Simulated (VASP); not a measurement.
Set up this calculation in VASP 6.6.1, as the native input.

- Task: single point
- Functional: PBE
- Potentials or basis: VASP PAW PBE potentials, release 64 (Te)
- Cutoff: 520 eV
- k mesh: 15 × 15 × 15
- Occupations: fermi-dirac, width 0.08 eV
- Spin: no spin polarisation
- Dipole correction: no
- k mesh for the DOS: 23 × 23 × 23
- Occupations for the DOS: tetrahedron
- Further INCAR settings: ALGO = Normal; EDIFF = 1e-06

The system is Te.

```
Te
1.0
    -3.19068    3.19068    1.58048
     3.19068   -3.19068    1.58048
     3.19068    3.19068   -1.58048
Te
2
Cartesian
  0.0000 -1.5953 -0.3951
  0.0000 1.5953 0.3951
```

The input as run:

POSCAR

```
Te
1.0
   -3.1906821319      3.1906821319      1.5804759135
    3.1906821319     -3.1906821319      1.5804759135
    3.1906821319      3.1906821319     -1.5804759135
Te
2
Direct
   -0.3750000000     -0.1250000000     -0.2500000000
    0.3750000000      0.1250000000      0.2500000000
```

INCAR.step1

```
PREC = Accurate
ENCUT = 520
EDIFF = 1E-6
ISMEAR = -1
SIGMA = 0.08
LREAL = False
LASPH = True
NELM = 100
ALGO = Normal
ISIF = 2
LWAVE = False
LCHARG = True
GGA = PE
NBANDS = 13
```

KPOINTS.step1

```
Automatic mesh
0
Gamma
  15 15 15
```

INCAR.step2

```
PREC = Accurate
ENCUT = 520
EDIFF = 1E-6
ISMEAR = -5
SIGMA = 0.08
LREAL = False
LASPH = True
NELM = 100
ALGO = Normal
ISIF = 2
LWAVE = False
LCHARG = False
GGA = PE
LORBIT = 11
NEDOS = 1001
ICHARG = 11
```

KPOINTS.step2

```
Automatic mesh
0
Gamma
  23 23 23
```

Potentials or basis: VASP PAW PBE potentials, release 64 (Te).

The run is started by

```sh
$ cat potpaw_PBE.64/Te/POTCAR > POTCAR
$ cp INCAR.step1 INCAR
$ cp KPOINTS.step1 KPOINTS
$ mpirun -np 1 vasp_std > vasp.out
$ cp INCAR.step2 INCAR
$ cp KPOINTS.step2 KPOINTS
$ mpirun -np 1 vasp_std > vasp.out
```

Results of the run:

```
Valence electrons inside the program's atomic spheres : Te 3.25
```

Wall time 11 min on 1 thread of Oxide Virtual Turin-like Processor (shared host), peak memory 0.62 GiB.
